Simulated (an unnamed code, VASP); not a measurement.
One calculation of Si, two programs

```xyz
17
Lattice="0.0000 5.4300 5.4300 5.4300 0.0000 5.4300 5.4300 5.4300 0.0000" Properties=species:S:1:pos:R:3 pbc="T T T"
Si   -0.0020   -0.0024   -0.0329
Si    1.3775    1.3765    1.3377
Si    2.7129    2.7093    0.0027
Si    4.0476    4.0460    1.3339
Si    2.7481   -0.0026    2.7172
Si    4.0679    1.3603    4.0773
Si    5.4301    2.6793    2.7153
Si    6.8115    4.0458    4.0979
Si   -0.0012    2.7477    2.7163
Si    1.3608    4.0679    4.0765
Si    2.6812    5.4287    2.7144
Si    4.0489    6.8090    4.0963
Si    2.7152    2.7153    5.4298
Si    4.0685    4.0678    6.7843
Si    5.4308    5.4286    5.4641
Si    6.7924    6.7912    6.7828
Si    5.4280    5.4245    2.7176
```

Alike in both runs: functional PBE; k mesh 2 × 2 × 2; occupations gaussian, width 0.02 eV; no spin polarisation.

The unnamed code relaxed the structure, and its values are those at the end. VASP's run is a single point on that final structure, the one shown.

|  | VASP | unnamed code |
| --- | --- | --- |
| version | VASP 6.6.1 | unnamed code |
| potentials or method | VASP PAW PBE potentials, release 64 (Si) | scalar-relativistic, plane waves, PAW |
| plane-wave cutoff (eV) | 520 | 420 |
| valence electrons in the cell | 68 | 68 |

The unnamed code gave:

| Quantity | Value |
| --- | --- |
| rms of the force components (eV/Å) | 0.010 |

Q: Estimate VASP's values.

A: rms of the force components (eV/Å): 0.009.

The k mesh is coarse, so the values compare programs but aren't converged.

Run times:

- unnamed code: 17 s of wall time on 1 thread of an Intel Xeon Platinum 8259CL (Skylake/Cascade Lake), started by `dft run input.yaml --threads 1 --pin off --max-ram 3072MiB --backend cpu --events-out ev --progress --plain --runs-dir out`.

Each run was timed once on a host shared with other jobs, which can slow it. The unnamed code's time covers its whole relaxation, of 4 steps. The unnamed code was a development build.
